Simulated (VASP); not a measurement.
# WSe2 in VASP: further runs

Aim: see how the results for WSe2 move with the level of theory and the settings. Levels: LDA, r2SCAN+rVV10. Tasks: single point.

Everything below comes from runs of VASP 6.6.1. Logs are shortened: lines on timing, memory, paths and dates and some standing lists are left out, and cuts for length are marked.

## 1. The cell of the first run

The cell holds a slab with vacuum, 6 atoms: a = 3.301 Å, b = 3.301 Å, c = 44.816 Å, α = 90.00°, β = 90.00°, γ = 120.00°.

## 2. Single point, LDA

INCAR reads:

```
PREC = Accurate
ENCUT = 400
EDIFF = 1E-6
ISMEAR = 0
SIGMA = 0.01
LREAL = False
LASPH = True
NELM = 120
ALGO = Normal
ISIF = 2
LWAVE = False
LCHARG = False
LDIPOL = True
IDIPOL = 3
DIPOL = 0.5 0.5 0.312
GGA = CA
NBANDS = 35
GGA_COMPAT = False
NELMDL = -8
```

KPOINTS reads:

```
regular mesh
0
Gamma
  12 12 1
```

POSCAR reads:

```
WSe2
1.0
    3.3008854764      0.0000000000      0.0000000000
   -1.6504427382      2.8586506775      0.0000000000
    0.0000000000      0.0000000000     44.8155508752
W Se
2 4
Direct
    0.3333333333      0.6666666667      0.2378210186
    0.3333333333      0.6666666667      0.3869621080
    0.6666666667      0.3333333333      0.2749551972
    0.6666666667      0.3333333333      0.2006851156
    0.0000000000      0.0000000000      0.4240980111
    0.0000000000      0.0000000000      0.3498279295
```

Potentials or basis: VASP PAW LDA potentials, release 64 (W_sv, Se).

The run is started by

```console
$ cat potpaw_LDA.64/W_sv/POTCAR potpaw_LDA.64/Se/POTCAR > POTCAR
$ mpirun -np 1 vasp_std > vasp.out
```

OUTCAR:

```text
PREC = Accurate
   ENCUT = 400
   EDIFF = 1E-6
   ISMEAR = 0
   LREAL = False
   LASPH = True
   NELM = 120
   ISIF = 2
   GGA = CA
   NELMDL = -8

 ion  position               nearest neighbor table
   1  0.333  0.667  0.238-   3 2.53   3 2.53   3 2.53   4 2.53   4 2.53   4 2.53
   2  0.333  0.667  0.387-   6 2.53   6 2.53   6 2.53   5 2.53   5 2.53   5 2.53
   3  0.667  0.333  0.275-   1 2.53   1 2.53   1 2.53
   4  0.667  0.333  0.201-   1 2.53   1 2.53   1 2.53
   5  0.000  0.000  0.424-   2 2.53   2 2.53   2 2.53
   6  0.000  0.000  0.350-   2 2.53   2 2.53   2 2.53

  LATTYP: Found a hexagonal cell.
 ALAT       =     3.3008854764
 C/A-ratio  =    13.5768269440

  Lattice vectors:

 A1 = (   3.3008854764,   0.0000000000,   0.0000000000)
 A2 = (  -1.6504427382,   2.8586506775,   0.0000000000)
 A3 = (   0.0000000000,   0.0000000000,  44.8155508752)

Analysis of symmetry for initial positions (statically):
=====================================================================
 Subroutine PRICEL returns:
 Original cell was already a primitive cell.

 Routine SETGRP: Setting up the symmetry group for a
 hexagonal supercell.

 Subroutine GETGRP returns: Found 12 space group operations
 (whereof  6 operations were pure point group operations)
 out of a pool of 24 trial point group operations.

The static configuration has the point symmetry C_3v.
 The point group associated with its full space group is D_3d.

Analysis of symmetry for dynamics (positions and initial velocities):
=====================================================================
 Subroutine PRICEL returns:
 Original cell was already a primitive cell.

 Routine SETGRP: Setting up the symmetry group for a
 hexagonal supercell.

 Subroutine GETGRP returns: Found 12 space group operations
 (whereof  6 operations were pure point group operations)
 out of a pool of 24 trial point group operations.

The dynamic configuration has the point symmetry C_3v.
 The point group associated with its full space group is D_3d.

 Subroutine INISYM returns: Found 12 space group operations
 (whereof  6 operations are pure point group operations),
 and found     1 'primitive' translations

----------------------------------------------------------------------------------------

                                     Primitive cell

  volume of cell :     422.8831

  direct lattice vectors                    reciprocal lattice vectors
     3.300885476  0.000000000  0.000000000     0.302949014  0.174907695  0.000000000
    -1.650442738  2.858650678  0.000000000     0.000000000  0.349815389  0.000000000
     0.000000000  0.000000000 44.815550875     0.000000000  0.000000000  0.022313683

  length of vectors
     3.300885476  3.300885476 44.815550875     0.349815389  0.349815389  0.022313683

  position of ions in fractional coordinates (direct lattice)
     0.333333333  0.666666667  0.237821019
     0.333333333  0.666666667  0.386962108
     0.666666667  0.333333333  0.274955197
     0.666666667  0.333333333  0.200685116
     0.000000000  0.000000000  0.424098011
     0.000000000  0.000000000  0.349827930

  ion indices of the primitive-cell ions
   primitive index   ion index
                 1           1
                 2           2
                 3           3
                 4           4
                 5           5
                 6           6

----------------------------------------------------------------------------------------

 KPOINTS: regular mesh

Automatic generation of k-mesh.
 Grid dimensions read from file:
 generate k-points for:   12   12    1

 Generating k-lattice:

  Cartesian coordinates                     Fractional coordinates (reciprocal lattice)
     0.025245751  0.014575641  0.000000000     0.083333333 -0.000000000  0.000000000
     0.000000000  0.029151282  0.000000000     0.000000000  0.083333333  0.000000000
     0.000000000  0.000000000  0.022313683     0.000000000  0.000000000  1.000000000

  Length of vectors
     0.029151282  0.029151282  0.022313683

  Shift w.r.t. Gamma in fractional coordinates (k-lattice)
     0.000000000  0.000000000  0.000000000

 Subroutine IBZKPT returns following result:
 ===========================================

 Found     19 irreducible k-points:

 Following reciprocal coordinates:
            Coordinates               Weight
  0.000000  0.000000  0.000000      1.000000
  0.083333  0.000000  0.000000      6.000000
  0.166667  0.000000  0.000000      6.000000
  0.250000 -0.000000  0.000000      6.000000
  0.333333  0.000000  0.000000      6.000000
  0.416667 -0.000000  0.000000      6.000000
[... 11 lines left out ...]
  0.333333  0.250000  0.000000     12.000000
  0.333333  0.333333  0.000000      2.000000
   k-points           NKPTS =     19   k-points in BZ     NKDIM =     19   number of bands    NBANDS=     35
   number of dos      NEDOS =    301   number of ions     NIONS =      6
   total plane-waves  NPLWV = 169344
   dimension x,y,z NGX =    24 NGY =   24 NGZ =  294
   dimension x,y,z NGXF=    48 NGYF=   48 NGZF=  588
   ions per type =               2   4
   NGX,Y,Z   is equivalent  to a cutoff of  12.09, 12.09, 10.91 a.u.
   NGXF,Y,Z  is equivalent  to a cutoff of  24.17, 24.17, 21.81 a.u.
 SYSTEM =  unknown system
   PREC   = accura    normal or accurate (medium, high low for compatibility)
   ISTART =      0    job   : 0-new  1-cont  2-samecut
   ICHARG =      2    charge: 1-file 2-atom 10-const
   ISPIN  =      1    spin polarized calculation?
   LNONCOLLINEAR =      F non collinear calculations
   LSORBIT =      F    spin-orbit coupling
   LASPH  =      T    aspherical Exc in radial PAW
   ENCUT  =  400.0 eV  29.40 Ry    5.42 a.u.   5.38  5.38 73.08*2*pi/ulx,y,z
   NELM   =    120;   NELMIN=  2; NELMDL= -8     # of ELM steps
   EDIFF  = 0.1E-05   stopping-criterion for ELM
   LREAL  =      F    real-space projection
   EDIFFG = 0.1E-04   stopping-criterion for IOM
   NSW    =      0    number of steps for IOM
   IBRION =     -1    ionic relax: 0-MD 1-quasi-New 2-CG
   NFREE  =      0    steps in history (QN), initial steepest desc. (CG)
   ISIF   =      2    stress and relaxation
   ISYM   =      2    0-nonsym 1-usesym 2-fastsym
   POTIM  = 0.5000    time-step for ionic-motion
   TEBEG  =    0.0;   TEEND  =   0.0 temperature during run
   PSTRESS=    0.0 pullay stress
   NELECT =      52.0000    total number of electrons
   NUPDOWN=      -1.0000    fix difference up-down
   EMIN   =  10.00;   EMAX   =-10.00  energy-range for DOS
   EFERMI =   0.00;   METHOD = LEGACY
   ISMEAR =     0;   SIGMA  =   0.01  broadening in eV -4-tet -1-fermi 0-gaus
   EFERMI_NEDOS =   21; number of points for ismear=-14 and -15
   IALGO  =     38    algorithm
   IMIX   =      4    mixing-type and parameters
     AMIX     =   0.40;   BMIX     =  1.00
     AMIX_MAG =   1.60;   BMIX_MAG =  1.00
  volume/ion in A,a.u.               =      70.48       475.63
  Fermi-wavevector in a.u.,A,eV,Ry     =   0.814084  1.538396  9.017025  0.662733
  Thomas-Fermi vector in A             =   1.923927
   LORBIT       =      0    0 simple, 1 ext, 2 COOP (PROOUT), +10 PAW based schemes
   GGA     = CA    functional components
   LHFCALC =     F    Hartree Fock is set to
   AEXX    =    0.0000 exact exchange contribution
   IVDW    =     0    specifies the selected vdW correction
   LEPSILON=     F    determine dielectric tensor
   LRPA    =     F    only Hartree local field effects (RPA)
 non-spin polarized calculation
 Gauss-broadening in eV      SIGMA  =   0.01
  energy-cutoff  :      400.00
  volume of cell :      422.88
 maximum number of plane-waves:      7815
 NGX is ok and might be reduce to    24
   NGX = 11   NGY = 11   NGZ =147

 dipolmoment           0.000000      0.000000      0.000047 electrons x Angstroem

 number of electron      51.9999994 magnetization

 dipolmoment           0.000000      0.000000     -0.000002 electrons x Angstroem

 Free energy of the ion-electron system (eV)
  ---------------------------------------------------
  ext. energy  EPLUGINS =         0.00000000
  ---------------------------------------------------
  free energy    TOTEN  =       -48.29283128 eV

  energy without entropy =      -48.29283128  energy(sigma->0) =      -48.29283128

 E-fermi :  -1.8282     XC(G=0):  -3.4451

 val. band max:       -2.0500214466   @ k =   0.0000   0.0000   0.0000
 cond. band min:      -0.6053575305   @ k =   0.1667   0.1667   0.0000
 fundamental gap:      1.4446639161
 Fermi energy:        -1.8281701547

 k-point     1 :       0.0000    0.0000    0.0000
  band No.  band energies     occupation
      1     -75.7148      2.00000
      2     -75.7148      2.00000
      3     -40.2189      2.00000
      4     -40.2189      2.00000
      5     -40.0897      2.00000
      6     -40.0897      2.00000
[... 27 lines left out ...]
     34       1.0475      0.00000
     35       2.2929      0.00000

 k-point     2 :       0.0833    0.0000    0.0000
  band No.  band energies     occupation
      1     -75.7141      2.00000
      2     -75.7141      2.00000
      3     -40.2159      2.00000
      4     -40.2159      2.00000
      5     -40.1053      2.00000
      6     -40.1053      2.00000
[... 27 lines left out ...]
     34       1.0407      0.00000
     35       2.7270      0.00000

 k-point     3 :       0.1667    0.0000    0.0000
  band No.  band energies     occupation
      1     -75.7122      2.00000
      2     -75.7122      2.00000
      3     -40.2077      2.00000
      4     -40.2077      2.00000
      5     -40.1479      2.00000
      6     -40.1479      2.00000
[... 27 lines left out ...]
     34       1.4573      0.00000
     35       3.2296      0.00000

 k-point     4 :       0.2500   -0.0000    0.0000
  band No.  band energies     occupation
      1     -75.7097      2.00000
      2     -75.7097      2.00000
      3     -40.2055      2.00000
      4     -40.2055      2.00000
      5     -40.1965      2.00000
      6     -40.1965      2.00000
[... 27 lines left out ...]
     34       1.8858      0.00000
     35       3.7090      0.00000

 k-point     5 :       0.3333    0.0000    0.0000
  band No.  band energies     occupation
      1     -75.7071      2.00000
      2     -75.7071      2.00000
      3     -40.2624      2.00000
      4     -40.2624      2.00000
      5     -40.1853      2.00000
      6     -40.1853      2.00000
[... 448 lines left out ...]
 k-point    17 :       0.2500    0.2500    0.0000
  band No.  band energies     occupation
      1     -75.7046      2.00000
      2     -75.7046      2.00000
      3     -40.2766      2.00000
      4     -40.2766      2.00000
      5     -40.1872      2.00000
      6     -40.1872      2.00000
[... 27 lines left out ...]
     34       2.4514      0.00000
     35       3.8421      0.00000

 k-point    18 :       0.3333    0.2500    0.0000
  band No.  band energies     occupation
      1     -75.7037      2.00000
      2     -75.7036      2.00000
      3     -40.2795      2.00000
      4     -40.2795      2.00000
      5     -40.2102      2.00000
      6     -40.2102      2.00000
[... 27 lines left out ...]
     34       2.6304      0.00000
     35       3.1907      0.00000

 k-point    19 :       0.3333    0.3333    0.0000
  band No.  band energies     occupation
      1     -75.7033      2.00000
      2     -75.7033      2.00000
      3     -40.2619      2.00000
      4     -40.2619      2.00000
      5     -40.2373      2.00000
      6     -40.2373      2.00000
[... 27 lines left out ...]
     34       2.7862      0.00000
     35       3.0937      0.00000

------------------------ aborting loop because EDIFF is reached ----------------------------------------

 vacuum level on the upper side and lower side of the slab       (xc-potential included)        -0.112        -0.113

  FORCE on cell =-STRESS in cart. coord.  units (eV):
  Direction    XX          YY          ZZ          XY          YZ          ZX
  --------------------------------------------------------------------------------------
  -------------------------------------------------------------------------------------
  Total       -3.1044702     -3.1044702     -1.8104388      0.0000000      0.0000000      0.0000000
  in kB      -11.7619083    -11.7619083     -6.8592108      0.0000000      0.0000000      0.0000000
  external PRESSURE =     -10.1276758 kB  Pullay stress =       0.0000000 kB

 VOLUME and BASIS-vectors are now :
 -----------------------------------------------------------------------------
  energy-cutoff  :      400.00
  volume of cell :      422.88
      direct lattice vectors                 reciprocal lattice vectors
     3.300885476  0.000000000  0.000000000     0.302949014  0.174907695  0.000000000
    -1.650442738  2.858650678  0.000000000     0.000000000  0.349815389  0.000000000
     0.000000000  0.000000000 44.815550875     0.000000000  0.000000000  0.022313683

 POSITION                                       TOTAL-FORCE (eV/Angst)
 -----------------------------------------------------------------------------------
     -0.00000      1.90577     10.65808        -0.000000      0.000000     -0.009254
     -0.00000      1.90577     17.34192         0.000000     -0.000000      0.009254
      1.65044      0.95288     12.32227        -0.000000      0.000000     -0.198677
      1.65044      0.95288      8.99381         0.000000     -0.000000      0.248358
      0.00000      0.00000     19.00619         0.000000     -0.000000     -0.248358
      0.00000      0.00000     15.67773         0.000000     -0.000000      0.198677
 -----------------------------------------------------------------------------------
    total drift:                                0.000000     -0.000000      0.000081

  FREE ENERGIE OF THE ION-ELECTRON SYSTEM (eV)
  ---------------------------------------------------
  free  energy   TOTEN  =       -48.2928312837 eV

  energy  without entropy=      -48.2928312837  energy(sigma->0) =      -48.29283128

 vacuum level on the upper side and lower side of the slab         3.168         3.168
```

Wall time 15 min (1 thread of Oxide Virtual Turin-like, shared host); peak memory 0.37 GiB.

What came out:

```yaml
Free_energy: -48.2928 eV
Largest_force: 0.248 eV/Å
Band_gap_on_the_k_mesh: 1.44 eV (least direct gap 1.57 eV)
```

Forces in eV/Å, atoms in the order of the input:
```
W    0.000  0.000 -0.009
W    0.000  0.000  0.009
Se   0.000  0.000 -0.199
Se   0.000  0.000  0.248
Se   0.000  0.000 -0.248
Se   0.000  0.000  0.199
```

Caveat: spin-orbit coupling is left out, which moves the levels of the heavy elements.

[end of part 1 of 2]
